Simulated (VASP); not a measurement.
# Sn2C in VASP: a series of runs, part 2 of 2

VASP 6.6.1.

### 3 Single point, PBE

This run uses another cell than the first one, of 26.32 Å³/atom.

INCAR reads:

```
PREC = Accurate ; ENCUT = 600
EDIFF = 1E-6 ; ISMEAR = 0
SIGMA = 0.2 ; LREAL = F
LASPH = T ; NELM = 120
ALGO = Normal ; ISIF = 2
LWAVE = F ; LCHARG = F
GGA = PE ; NBANDS = 23
GGA_COMPAT = F
```

KPOINTS reads:

```
Automatic mesh
0
Gamma
  6 6 6
```

POSCAR reads:

```
Sn2C
1.0
   -2.2996162719      2.2996162719      3.7334997509
    2.2996162719     -2.2996162719      3.7334997509
    2.2996162719      2.2996162719     -3.7334997509
Sn C
2 1
Direct
    0.7799232441      0.7799232441      0.0000000000
    0.2200767559      0.2200767559      0.0000000000
    0.5000000000      0.5000000000      0.0000000000
```

Potentials or basis: VASP PAW PBE potentials, release 64 (Sn_d, C).

Command:

```console
$ cat potpaw_PBE.64/Sn_d/POTCAR potpaw_PBE.64/C/POTCAR > POTCAR
$ mpirun -np 1 vasp_std > vasp.out
```

OUTCAR:

```text
PREC = Accurate
   ENCUT = 600
   EDIFF = 1E-6
   ISMEAR = 0
   LREAL = F
   LASPH = T
   NELM = 120
   ISIF = 2
   GGA = PE

 ion  position               nearest neighbor table
   1  0.780  0.780  0.000-   3 2.09   2 3.28   2 3.28   2 3.28   2 3.28   2 3.29
   2  0.220  0.220  0.000-   3 2.09   1 3.28   1 3.28   1 3.28   1 3.28   1 3.29
   3  0.500  0.500  0.000-   1 2.09   2 2.09

  LATTYP: Found a body centered tetragonal cell.
 ALAT       =     4.5992325438
 C/A-ratio  =     1.6235316285

  Lattice vectors:

 A1 = (  -2.2996162719,   2.2996162719,   3.7334997509)
 A2 = (   2.2996162719,  -2.2996162719,   3.7334997509)
 A3 = (   2.2996162719,   2.2996162719,  -3.7334997509)

Analysis of symmetry for initial positions (statically):
=====================================================================
 Subroutine PRICEL returns:
 Original cell was already a primitive cell.

 Routine SETGRP: Setting up the symmetry group for a
 body centered tetragonal supercell.

 Subroutine GETGRP returns: Found 16 space group operations
 (whereof 16 operations were pure point group operations)
 out of a pool of 16 trial point group operations.

The static configuration has the point symmetry D_4h.

Analysis of symmetry for dynamics (positions and initial velocities):
=====================================================================
 Subroutine PRICEL returns:
 Original cell was already a primitive cell.

 Routine SETGRP: Setting up the symmetry group for a
 body centered tetragonal supercell.

 Subroutine GETGRP returns: Found 16 space group operations
 (whereof 16 operations were pure point group operations)
 out of a pool of 16 trial point group operations.

The dynamic configuration has the point symmetry D_4h.

 Subroutine INISYM returns: Found 16 space group operations
 (whereof 16 operations are pure point group operations),
 and found     1 'primitive' translations

----------------------------------------------------------------------------------------

                                     Primitive cell

  volume of cell :      78.9745

  direct lattice vectors                    reciprocal lattice vectors
    -2.299616272  2.299616272  3.733499751     0.000000000  0.217427580  0.133922602
     2.299616272 -2.299616272  3.733499751     0.217427580  0.000000000  0.133922602
     2.299616272  2.299616272 -3.733499751     0.217427580  0.217427580  0.000000000

  length of vectors
     4.951311986  4.951311986  4.951311986     0.255362518  0.255362518  0.307489032

  position of ions in fractional coordinates (direct lattice)
     0.779923244  0.779923244  0.000000000
     0.220076756  0.220076756  0.000000000
     0.500000000  0.500000000  0.000000000

  ion indices of the primitive-cell ions
   primitive index   ion index
                 1           1
                 2           2
                 3           3

----------------------------------------------------------------------------------------

 KPOINTS: Automatic mesh

Automatic generation of k-mesh.
 Grid dimensions read from file:
 generate k-points for:    6    6    6

 Generating k-lattice:

  Cartesian coordinates                     Fractional coordinates (reciprocal lattice)
     0.000000000  0.036237930  0.022320434     0.166666667  0.000000000  0.000000000
     0.036237930  0.000000000  0.022320434     0.000000000  0.166666667  0.000000000
     0.036237930  0.036237930  0.000000000     0.000000000  0.000000000  0.166666667

  Length of vectors
     0.042560420  0.042560420  0.051248172

  Shift w.r.t. Gamma in fractional coordinates (k-lattice)
     0.000000000  0.000000000  0.000000000

 Subroutine IBZKPT returns following result:
 ===========================================

 Found     30 irreducible k-points:

 Following reciprocal coordinates:
            Coordinates               Weight
  0.000000  0.000000  0.000000      1.000000
  0.166667  0.000000  0.000000      8.000000
  0.333333  0.000000 -0.000000      8.000000
  0.500000  0.000000 -0.000000      4.000000
  0.166667  0.166667  0.000000      8.000000
  0.333333  0.166667 -0.000000     16.000000
[... 16 lines left out ...]
 -0.333333 -0.333333  0.166667      8.000000
 -0.166667 -0.333333  0.166667      8.000000
 [... further k-points ...]
   k-points           NKPTS =     30   k-points in BZ     NKDIM =     30   number of bands    NBANDS=     23
   number of dos      NEDOS =    301   number of ions     NIONS =      3
   total plane-waves  NPLWV =  64000
   dimension x,y,z NGX =    40 NGY =   40 NGZ =   40
   dimension x,y,z NGXF=    80 NGYF=   80 NGZF=   80
   ions per type =               2   1
   NGX,Y,Z   is equivalent  to a cutoff of  13.43, 13.43, 13.43 a.u.
   NGXF,Y,Z  is equivalent  to a cutoff of  26.86, 26.86, 26.86 a.u.
 SYSTEM =  unknown system
   PREC   = accura    normal or accurate (medium, high low for compatibility)
   ISTART =      0    job   : 0-new  1-cont  2-samecut
   ICHARG =      2    charge: 1-file 2-atom 10-const
   ISPIN  =      1    spin polarized calculation?
   LNONCOLLINEAR =      F non collinear calculations
   LSORBIT =      F    spin-orbit coupling
   LASPH  =      T    aspherical Exc in radial PAW
   ENCUT  =  600.0 eV  44.10 Ry    6.64 a.u.   9.89  9.89  9.89*2*pi/ulx,y,z
   NELM   =    120;   NELMIN=  2; NELMDL= -5     # of ELM steps
   EDIFF  = 0.1E-05   stopping-criterion for ELM
   LREAL  =      F    real-space projection
   EDIFFG = 0.1E-04   stopping-criterion for IOM
   NSW    =      0    number of steps for IOM
   IBRION =     -1    ionic relax: 0-MD 1-quasi-New 2-CG
   NFREE  =      0    steps in history (QN), initial steepest desc. (CG)
   ISIF   =      2    stress and relaxation
   ISYM   =      2    0-nonsym 1-usesym 2-fastsym
   POTIM  = 0.5000    time-step for ionic-motion
   TEBEG  =    0.0;   TEEND  =   0.0 temperature during run
   PSTRESS=    0.0 pullay stress
   NELECT =      32.0000    total number of electrons
   NUPDOWN=      -1.0000    fix difference up-down
   EMIN   =  10.00;   EMAX   =-10.00  energy-range for DOS
   EFERMI =   0.00;   METHOD = LEGACY
   ISMEAR =     0;   SIGMA  =   0.20  broadening in eV -4-tet -1-fermi 0-gaus
   EFERMI_NEDOS =   21; number of points for ismear=-14 and -15
   IALGO  =     38    algorithm
   IMIX   =      4    mixing-type and parameters
     AMIX     =   0.40;   BMIX     =  1.00
     AMIX_MAG =   1.60;   BMIX_MAG =  1.00
  volume/ion in A,a.u.               =      26.32       177.65
  Fermi-wavevector in a.u.,A,eV,Ry     =   1.211423  2.289258 19.967176  1.467546
  Thomas-Fermi vector in A             =   2.346939
   LORBIT       =      0    0 simple, 1 ext, 2 COOP (PROOUT), +10 PAW based schemes
   GGA     = PE    functional components
   LHFCALC =     F    Hartree Fock is set to
   AEXX    =    0.0000 exact exchange contribution
   IVDW    =     0    specifies the selected vdW correction
   LEPSILON=     F    determine dielectric tensor
   LRPA    =     F    only Hartree local field effects (RPA)
 non-spin polarized calculation
 Gauss-broadening in eV      SIGMA  =   0.20
  energy-cutoff  :      600.00
  volume of cell :       78.97
 maximum number of plane-waves:      2650
   NGX = 19   NGY = 19   NGZ = 19

 number of electron      31.9999993 magnetization

 Free energy of the ion-electron system (eV)
  ---------------------------------------------------
  ext. energy  EPLUGINS =         0.00000000
  ---------------------------------------------------
  free energy    TOTEN  =       -12.52764933 eV

  energy without entropy =      -12.48849162  energy(sigma->0) =      -12.50807047

 E-fermi :   4.6235     XC(G=0):  -9.2474

 val. band max:        4.6086806242   @ k =  -0.3333   0.3333   0.3333
 cond. band min:       4.7192032651   @ k =  -0.3333   0.3333   0.0000
 fundamental gap:      0.1105226409
 Fermi energy:         4.6234794208

 k-point     1 :       0.0000    0.0000    0.0000
  band No.  band energies     occupation
      1     -16.5353      2.00000
      2     -16.4509      2.00000
      3     -16.4184      2.00000
      4     -16.3378      2.00000
      5     -16.2861      2.00000
      6     -16.2861      2.00000
[... 15 lines left out ...]
     22       9.9571      0.00000
     23      11.7952      0.00000
[... 575 lines left out ...]
      1     -16.5175      2.00000
      2     -16.4443      2.00000
      3     -16.3713      2.00000
      4     -16.3435      2.00000
      5     -16.2922      2.00000
      6     -16.2884      2.00000
[... 15 lines left out ...]
     22      11.9953      0.00000
     23      12.2620      0.00000

 [... further k-points ...]

------------------------ aborting loop because EDIFF is reached ----------------------------------------

  FORCE on cell =-STRESS in cart. coord.  units (eV):
  Direction    XX          YY          ZZ          XY          YZ          ZX
  --------------------------------------------------------------------------------------
  -------------------------------------------------------------------------------------
  Total       -0.2910396     -0.2910396      0.0657438      0.0000000     -0.0000000      0.0000000
  in kB       -5.9043999     -5.9043999      1.3337623      0.0000000     -0.0000000      0.0000000
  external PRESSURE =      -3.4916791 kB  Pullay stress =       0.0000000 kB

 VOLUME and BASIS-vectors are now :
 -----------------------------------------------------------------------------
  energy-cutoff  :      600.00
  volume of cell :       78.97
      direct lattice vectors                 reciprocal lattice vectors
    -2.299616272  2.299616272  3.733499751     0.000000000  0.217427580  0.133922602
     2.299616272 -2.299616272  3.733499751     0.217427580  0.000000000  0.133922602
     2.299616272  2.299616272 -3.733499751     0.217427580  0.217427580  0.000000000

 POSITION                                       TOTAL-FORCE (eV/Angst)
 -----------------------------------------------------------------------------------
      0.00000      0.00000      5.82369         0.000000      0.000000      0.065669
      0.00000      0.00000      1.64331        -0.000000     -0.000000     -0.065669
      0.00000      0.00000      3.73350         0.000000      0.000000      0.000000
 -----------------------------------------------------------------------------------
    total drift:                               -0.000000     -0.000000      0.000000

  FREE ENERGIE OF THE ION-ELECTRON SYSTEM (eV)
  ---------------------------------------------------
  free  energy   TOTEN  =       -12.5276493289 eV

  energy  without entropy=      -12.4884916196  energy(sigma->0) =      -12.50807047
```

OSZICAR:

```text
N       E                     dE             d eps       ncg     rms          rms(c)
DAV:   1     0.277124249185E+03    0.27712E+03   -0.17398E+04  1408   0.208E+03
DAV:   2     0.199205449929E+02   -0.25720E+03   -0.24733E+03  1408   0.502E+02
DAV:   3    -0.131692992262E+02   -0.33090E+02   -0.31858E+02  1723   0.152E+02
DAV:   4    -0.146849271385E+02   -0.15156E+01   -0.15090E+01  1569   0.350E+01
DAV:   5    -0.147379629139E+02   -0.53036E-01   -0.53008E-01  1914   0.640E+00    0.832E+00
DAV:   6    -0.134775148469E+02    0.12604E+01   -0.83001E+00  1933   0.208E+01    0.636E+00
DAV:   7    -0.125348563535E+02    0.94266E+00   -0.14957E+00  1700   0.810E+00    0.212E+00
DAV:   8    -0.125366789923E+02   -0.18226E-02   -0.44901E-01  1732   0.322E+00    0.688E-01
DAV:   9    -0.125273476933E+02    0.93313E-02   -0.27795E-02  1680   0.144E+00    0.170E-01
DAV:  10    -0.125281040760E+02   -0.75638E-03   -0.47440E-03  1768   0.592E-01    0.153E-01
DAV:  11    -0.125276024427E+02    0.50163E-03   -0.89839E-04  1917   0.223E-01    0.400E-02
DAV:  12    -0.125276520217E+02   -0.49579E-04   -0.33029E-04  1689   0.100E-01    0.143E-02
DAV:  13    -0.125276508300E+02    0.11916E-05   -0.17622E-05  1754   0.421E-02    0.977E-03
DAV:  14    -0.125276497023E+02    0.11277E-05   -0.61647E-06  1707   0.233E-02    0.318E-03
DAV:  15    -0.125276493289E+02    0.37347E-06   -0.89247E-07  1105   0.950E-03
   1 F= -.12527649E+02 E0= -.12508070E+02  d E =-.391577E-01
```

Run time: 2.2 min. Hardware: 1 thread of Intel Xeon 8481C, shared host; peak memory 0.26 GiB.

Results:

* Free energy: -12.5276 eV
* Pressure: -0.3 GPa
* Largest force: 0.066 eV/Å
* Band gap on the k mesh: zero (bands 16 and 17 overlap by 0.63 eV)

Forces on the atoms (eV/Å):
```
Sn   0.000  0.000  0.066
Sn   0.000  0.000 -0.066
C    0.000  0.000  0.000
```

Caveat: semilocal functionals underestimate gaps, and a narrow one can read as zero; spin-orbit coupling is left out, which moves the levels of the heavy elements.

The gap in the log of VASP goes by the Fermi energy; the results here count the filled bands.